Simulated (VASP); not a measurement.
# PC (P-3m1) in VASP: notebook, part 2 of 2

VASP 6.6.1. Earlier steps stand in the parts before.

### Step 3. Single point, PBE

Contents of INCAR:

```
SYSTEM = PC
ALGO     = Normal         ! electronic algorithm
EDIFF    = 1E-6           ! SCF threshold, eV
ENCUT    = 600            ! plane-wave cutoff, eV
GGA      = PE             ! functional
GGA_COMPAT= .FALSE.      
ISIF     = 2              ! what is computed and relaxed
ISMEAR   = 0              ! smearing method
LASPH    = .TRUE.         ! aspherical terms in the spheres
LCHARG   = .FALSE.        ! write CHGCAR
LREAL    = .FALSE.        ! projectors in reciprocal space
LWAVE    = .FALSE.        ! write WAVECAR
NBANDS   = 17             ! bands
NELM     = 120            ! most SCF steps
PREC     = Accurate       ! precision mode
SIGMA    = 0.1            ! smearing width, eV
```

Contents of KPOINTS:

```
k-points
0
G
  6 6 2
  0 0 0
```

Contents of POSCAR:

```
PC
1.0
    2.9050941360      0.0000000000      0.0000000000
   -1.4525470680      2.5158853221      0.0000000000
    0.0000000000      0.0000000000      7.6132379401
P C
2 2
Direct
    0.6666666667      0.3333333333      0.7854480000
    0.3333333333      0.6666666667      0.2145520000
    0.0000000000      0.0000000000      0.1002079660
    0.0000000000      0.0000000000      0.8997920340
```

Potentials or basis: VASP PAW PBE potentials, release 64 (P, C).

Launch:

```sh
> cat potpaw_PBE.64/P/POTCAR potpaw_PBE.64/C/POTCAR > POTCAR
> mpirun -np 1 vasp_std > vasp.out
```

OUTCAR:

```text
SYSTEM = PC
   EDIFF = 1E-6
   ENCUT = 600
   GGA = PE
   ISIF = 2
   ISMEAR = 0
   LASPH = .TRUE.
   LREAL = .FALSE.
   NELM = 120
   PREC = Accurate

 ion  position               nearest neighbor table
   1  0.667  0.333  0.785-   4 1.89   4 1.89   4 1.89
   2  0.333  0.667  0.215-   3 1.89   3 1.89   3 1.89
   3  0.000  0.000  0.100-   4 1.53   2 1.89   2 1.89   2 1.89
   4  0.000  0.000  0.900-   3 1.53   1 1.89   1 1.89   1 1.89

  LATTYP: Found a hexagonal cell.
 ALAT       =     2.9050941360
 C/A-ratio  =     2.6206510301

  Lattice vectors:

 A1 = (   2.9050941360,   0.0000000000,   0.0000000000)
 A2 = (  -1.4525470680,   2.5158853221,   0.0000000000)
 A3 = (   0.0000000000,   0.0000000000,   7.6132379401)

Analysis of symmetry for initial positions (statically):
=====================================================================
 Subroutine PRICEL returns:
 Original cell was already a primitive cell.

 Routine SETGRP: Setting up the symmetry group for a
 hexagonal supercell.

 Subroutine GETGRP returns: Found 12 space group operations
 (whereof 12 operations were pure point group operations)
 out of a pool of 24 trial point group operations.

The static configuration has the point symmetry D_3d.

Analysis of symmetry for dynamics (positions and initial velocities):
=====================================================================
 Subroutine PRICEL returns:
 Original cell was already a primitive cell.

 Routine SETGRP: Setting up the symmetry group for a
 hexagonal supercell.

 Subroutine GETGRP returns: Found 12 space group operations
 (whereof 12 operations were pure point group operations)
 out of a pool of 24 trial point group operations.

The dynamic configuration has the point symmetry D_3d.

 Subroutine INISYM returns: Found 12 space group operations
 (whereof 12 operations are pure point group operations),
[... 108 lines left out ...]
     AMIX     =   0.40;   BMIX     =  1.00
     AMIX_MAG =   1.60;   BMIX_MAG =  1.00
  volume/ion in A,a.u.               =      13.91        93.88
  Fermi-wavevector in a.u.,A,eV,Ry     =   1.123808  2.123689 17.183407  1.262945
  Thomas-Fermi vector in A             =   2.260476
   LORBIT       =      0    0 simple, 1 ext, 2 COOP (PROOUT), +10 PAW based schemes
   GGA     = PE    functional components
   LHFCALC =     F    Hartree Fock is set to
   AEXX    =    0.0000 exact exchange contribution
   IVDW    =     0    specifies the selected vdW correction
   LEPSILON=     F    determine dielectric tensor
   LRPA    =     F    only Hartree local field effects (RPA)
 non-spin polarized calculation
 Gauss-broadening in eV      SIGMA  =   0.10
  energy-cutoff  :      600.00
  volume of cell :       55.64
 maximum number of plane-waves:      1884
 NGX is ok and might be reduce to    24

 number of electron      18.0000000 magnetization

 Free energy of the ion-electron system (eV)
  ---------------------------------------------------
  ext. energy  EPLUGINS =         0.00000000
  ---------------------------------------------------
  free energy    TOTEN  =       -27.79006892 eV

  energy without entropy =      -27.79006892  energy(sigma->0) =      -27.79006892

 E-fermi :   5.4083     XC(G=0):  -9.7226

 val. band max:        4.9677020167   @ k =   0.0000   0.0000   0.0000
 cond. band min:       6.6939734708   @ k =   0.5000   0.0000   0.5000
 fundamental gap:      1.7262714541
 Fermi energy:         5.4082743591

 k-point     1 :       0.0000    0.0000    0.0000
  band No.  band energies     occupation
      1     -12.8746      2.00000
      2     -10.5903      2.00000
      3      -4.9348      2.00000
      4       1.3093      2.00000
      5       2.5302      2.00000
      6       2.5302      2.00000
[... 257 lines left out ...]
      4      -5.3703      2.00000
      5      -1.9686      2.00000
      6      -1.9686      2.00000
[... 9 lines left out ...]
     16      16.0047      0.00000
     17      16.0556      0.00000

------------------------ aborting loop because EDIFF is reached ----------------------------------------

  FORCE on cell =-STRESS in cart. coord.  units (eV):
  Direction    XX          YY          ZZ          XY          YZ          ZX
  --------------------------------------------------------------------------------------
  -------------------------------------------------------------------------------------
  Total       -0.1634610     -0.1634610     -0.2723413      0.0000000     -0.0000000      0.0000000
  in kB       -4.7065665     -4.7065665     -7.8415821      0.0000000     -0.0000000      0.0000000
  external PRESSURE =      -5.7515717 kB  Pullay stress =       0.0000000 kB

 VOLUME and BASIS-vectors are now :
 -----------------------------------------------------------------------------
  energy-cutoff  :      600.00
  volume of cell :       55.64
      direct lattice vectors                 reciprocal lattice vectors
     2.905094136  0.000000000  0.000000000     0.344222925  0.198737198  0.000000000
    -1.452547068  2.515885322  0.000000000     0.000000000  0.397474396  0.000000000
     0.000000000  0.000000000  7.613237940     0.000000000  0.000000000  0.131350157

 POSITION                                       TOTAL-FORCE (eV/Angst)
 -----------------------------------------------------------------------------------
      1.45255      0.83863      5.97980         0.000000      0.000000      0.157537
     -0.00000      1.67726      1.63344        -0.000000     -0.000000     -0.157537
      0.00000      0.00000      0.76291         0.000000     -0.000000      0.104936
      0.00000      0.00000      6.85033        -0.000000      0.000000     -0.104936
 -----------------------------------------------------------------------------------
    total drift:                               -0.000000      0.000000      0.000000

  FREE ENERGIE OF THE ION-ELECTRON SYSTEM (eV)
  ---------------------------------------------------
  free  energy   TOTEN  =       -27.7900689213 eV

  energy  without entropy=      -27.7900689213  energy(sigma->0) =      -27.79006892
```

OSZICAR:

```text
N       E                     dE             d eps       ncg     rms          rms(c)
DAV:   1     0.518295141980E+02    0.51830E+02   -0.85585E+03   476   0.103E+03
DAV:   2    -0.257506185969E+02   -0.77580E+02   -0.72697E+02   630   0.177E+02
DAV:   3    -0.294474567237E+02   -0.36968E+01   -0.36604E+01   662   0.362E+01
DAV:   4    -0.294958431029E+02   -0.48386E-01   -0.48342E-01   599   0.475E+00
DAV:   5    -0.294968479983E+02   -0.10049E-02   -0.10043E-02   651   0.645E-01    0.127E+01
DAV:   6    -0.278273197778E+02    0.16695E+01   -0.28680E+00   517   0.127E+01    0.651E+00
DAV:   7    -0.278049301396E+02    0.22390E-01   -0.92818E-01   615   0.576E+00    0.280E+00
DAV:   8    -0.277901786745E+02    0.14751E-01   -0.49012E-02   616   0.145E+00    0.740E-01
DAV:   9    -0.277897926875E+02    0.38599E-03   -0.88218E-03   612   0.711E-01    0.128E-01
DAV:  10    -0.277899832419E+02   -0.19055E-03   -0.99345E-04   530   0.205E-01    0.523E-02
DAV:  11    -0.277900638616E+02   -0.80620E-04   -0.11880E-04   552   0.734E-02    0.176E-02
DAV:  12    -0.277900662735E+02   -0.24119E-05   -0.14848E-05   572   0.255E-02    0.560E-03
DAV:  13    -0.277900687478E+02   -0.24742E-05   -0.38120E-06   511   0.138E-02    0.253E-03
DAV:  14    -0.277900689213E+02   -0.17354E-06   -0.52682E-07   444   0.449E-03
   1 F= -.27790069E+02 E0= -.27790069E+02  d E =-.114448E-10
```

stdout:

```text
POSCAR found type information on POSCAR P C
 POSCAR found :  2 types and       4 ions
 scaLAPACK will be used
 LDA part: xc-table for (Slater+PW92), standard interpolation
 POSCAR, INCAR and KPOINTS ok, starting setup
 FFT: planning ... GRIDC
 FFT: planning ... GRID_SOFT
 FFT: planning ... GRID
 WAVECAR not read
 entering main loop
```

Wall time 13 s (1 thread of Intel Xeon 8481C, shared host); peak memory 0.18 GiB.

Results:

| Quantity | Value |
| --- | --- |
| Free energy | -27.7901 eV |
| Pressure | -0.6 GPa |
| Largest force | 0.158 eV/Å |
| Band gap on the k mesh | 1.73 eV (least direct gap 2.24 eV) |

Forces in eV/Å, atoms in the order of the input:
```
P    0.000  0.000  0.158
P    0.000  0.000 -0.158
C    0.000  0.000  0.105
C    0.000  0.000 -0.105
```

Stress tensor (GPa, compression positive):
```
-0.47  0.00  0.00
 0.00 -0.47  0.00
 0.00  0.00 -0.78
```

Caveat: this functional lacks dispersion, which binds layers or chains, so the pressure and a relaxed spacing across them are unreliable. A k mesh can miss the band edges.

### Step 4. Relaxation of cell and atoms, PBE

This run uses another cell than the first one, of 14.04 Å³/atom.

Contents of INCAR:

```
ALGO = Normal
EDIFF = 1E-7
EDIFFG = -0.08
ENCUT = 600
GGA = PE
GGA_COMPAT = F
IBRION = 2
ISIF = 3
ISMEAR = 0
LASPH = T
LCHARG = F
LREAL = F
LWAVE = F
NELM = 120
NELMIN = 4
NSW = 36
PREC = Accurate
SIGMA = 0.2
```

Contents of KPOINTS:

```
k-points
0
Gamma
  7 7 3
```

Contents of POSCAR:

```
PC
1.0
    2.9846502100      0.0000000000      0.0000000000
   -1.4923251100      2.5847829100      0.0000000000
    0.0000000000      0.0000000000      7.2796346700
P C
2 2
Direct
    0.6666666700      0.3333333300      0.7654000000
    0.3333333300      0.6666666700      0.2346000000
    0.0000000000      0.0000000000      0.1110000000
    0.0000000000      0.0000000000      0.8890000000
```

Launch:

```sh
> cat potpaw_PBE.64/P/POTCAR potpaw_PBE.64/C/POTCAR > POTCAR
> mpirun -np 1 vasp_std > vasp.out
```

Wall time 2.3 min (1 thread of Intel Xeon 8481C, shared host); peak memory 0.18 GiB.

The run converged. Its results:

```
Free energy                           : -27.8100 eV
Relaxed volume                        : 14.05 Å³/atom
Relaxed cell                          : a = 2.902 Å, b = 2.902 Å, c = 7.706 Å, α = 90.00°, β = 90.00°, γ = 120.00°
Space group after relaxing (to 0.1 Å) : P-3m1 (No. 164)
Energy gained by relaxing             : 67.9 meV/atom
Ionic steps                           : 21
Pressure after relaxing               : 0.2 GPa
Largest force after relaxing          : 0.079 eV/Å
Band gap on the k mesh                : 2.08 eV (least direct gap 2.69 eV)
```

Forces in eV/Å, atoms in the order of the input:
```
P    0.000  0.000 -0.079
P    0.000  0.000  0.079
C    0.000  0.000 -0.073
C    0.000  0.000  0.073
```

Stress tensor (GPa, compression positive):
```
0.09 0.00 0.00
0.00 0.09 0.00
0.00 0.00 0.56
```

The path:
```csv
step,energy change (eV),largest force (eV/Å),pressure (GPa),volume (Å³)
1,0.0000,1.4389,-12.32,56.16
2,0.0673,2.2746,17.53,47.83
3,-0.2431,0.3412,-0.83,51.97
4,-0.2433,0.3276,-0.51,51.88
5,-0.2469,0.3841,0.61,51.42
6,-0.2504,0.1028,0.14,51.61
7,-0.2518,0.1146,0.33,51.62
8,-0.2518,0.1102,0.31,51.62
9,-0.2537,0.0989,0.41,51.76
10,-0.2582,0.0925,0.71,52.21
11,-0.2627,0.1845,1.39,53.09
12,-0.2638,0.1542,1.21,53.24
13,-0.2663,0.0640,0.69,53.66
14,-0.2683,0.1127,-0.30,54.51
15,-0.2688,0.1062,-0.35,54.68
16,-0.2696,0.0850,-0.51,55.16
17,-0.2695,0.2508,-0.76,56.14
18,-0.2699,0.1306,-0.60,55.54
19,-0.2705,0.1190,-0.42,55.68
20,-0.2715,0.0835,0.09,56.08
21,-0.2715,0.0793,0.24,56.20
```

Final structure:
```
P C
1.0
     2.90197    0.00000    0.00000
    -1.45098    2.51318    0.00000
     0.00000    0.00000    7.70554
P C
2 2
Direct
  0.66667 0.33333 0.78902
  0.33333 0.66667 0.21098
  0.00000 0.00000 0.09912
  0.00000 0.00000 0.90088
```

Levels at points of the mesh, in eV from the valence-band top:
```tsv
k point	band 7	band 8	band 9	band 10	band 11	band 12
(0.00, 0.00, 0.00)	-1.59	0.00	0.00	4.69	5.65	5.65
```

Caveat: this functional lacks dispersion, which binds layers or chains, so the pressure and a relaxed spacing across them are unreliable; the relaxation stopped at a loose force limit of 0.08 eV/Å, so its end isn't a converged minimum. A k mesh can miss the band edges.

### Step 5. Summary

```tsv
task	cell	k mesh	smearing	gap on the mesh (eV)	pressure (GPa)	largest force (eV/Å)
single point	a = 2.905, b = 2.905, c = 7.613 Å, angles 90.0, 90.0, 120.0°, 4 atoms, atomic positions A	7 × 7 × 3	gaussian 0.2 eV	1.99	-0.6	0.14
single point	a = 2.905, b = 2.905, c = 7.613 Å, angles 90.0, 90.0, 120.0°, 4 atoms, atomic positions A	6 × 6 × 2	gaussian 0.1 eV	1.73	-0.6	0.16
relaxation of cell and atoms	relaxed from a = 2.985, b = 2.985, c = 7.280 Å, angles 90.0, 90.0, 120.0°, 4 atoms, atomic positions B	7 × 7 × 3	gaussian 0.2 eV	2.08	0.2	0.08
```

Alike in all rows: level PBE; potentials or basis VASP PAW PBE potentials, release 64 (P, C); no spin polarisation; cutoff (eV) 600.

Caveats: this functional lacks dispersion, which binds layers or chains, so the pressure and a relaxed spacing across them are unreliable; the relaxation stopped at a loose force limit of 0.08 eV/Å, so its end isn't a converged minimum (at least some runs).

Absolute energies hang on the potentials; compare differences alone.
